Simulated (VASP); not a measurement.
Runs of VASP 6.6.1 on AlP. Symmetry: F-43m, No. 216, cubic system. The conventional cell has a = 5.478 Å, b = 5.478 Å, c = 5.478 Å, α = 90.00°, β = 90.00°, γ = 90.00°. Within 3.1 Å of Al (site symmetry -43m) lie 4 P at 2.37 Å. Within 3.1 Å of P (site symmetry -43m) lie 4 Al at 2.37 Å. 

| cell | gap on the mesh (eV) | pressure (GPa) |
| --- | --- | --- |
| relaxed to -2 GPa from a = 3.874 Å, angles 60.0, 60.0, 90.0°, 2 atoms | 1.96 | -2.0 |
| relaxed to 7 GPa from a = 3.874 Å, angles 60.0, 60.0, 90.0°, 2 atoms | (a) | 7.0 |
| relaxed to 4 GPa from a = 3.874 Å, angles 60.0, 60.0, 90.0°, 2 atoms | 1.85 | 4.0 |
| relaxed to 2 GPa from a = 3.874 Å, angles 60.0, 60.0, 90.0°, 2 atoms | 1.88 | 2.0 |
| relaxed to 10 GPa from a = 3.874 Å, angles 60.0, 60.0, 90.0°, 2 atoms | (b) | 10.0 |

Alike in all rows: level r2SCAN; potentials or basis VASP PAW PBE potentials, release 64 (Al, P); no spin polarisation; k mesh 8 × 8 × 8; cutoff (eV) 550; smearing gaussian 0.01 eV.

Problem. Estimate the missing entries.

Solution. (a) 1.79; (b) 1.74.

Caveats: the cell is relaxed towards a set pressure, so the run minimises the enthalpy, not the energy; the PAW data sets were made with another functional, which shifts forces and pressure a little.

A k mesh can miss the band edges.

Cost: 5 timed runs behind this (r2SCAN cell relaxation; inputs of 2 atoms) needed 2.6 to 5.7 min of wall time each (median 3.8 min), on one MPI rank of Intel Xeon 6975P-C (Granite Rapids). Launch command: `mpirun -np 1 vasp_std > vasp.out`. The hosts were shared, so the times are rough.
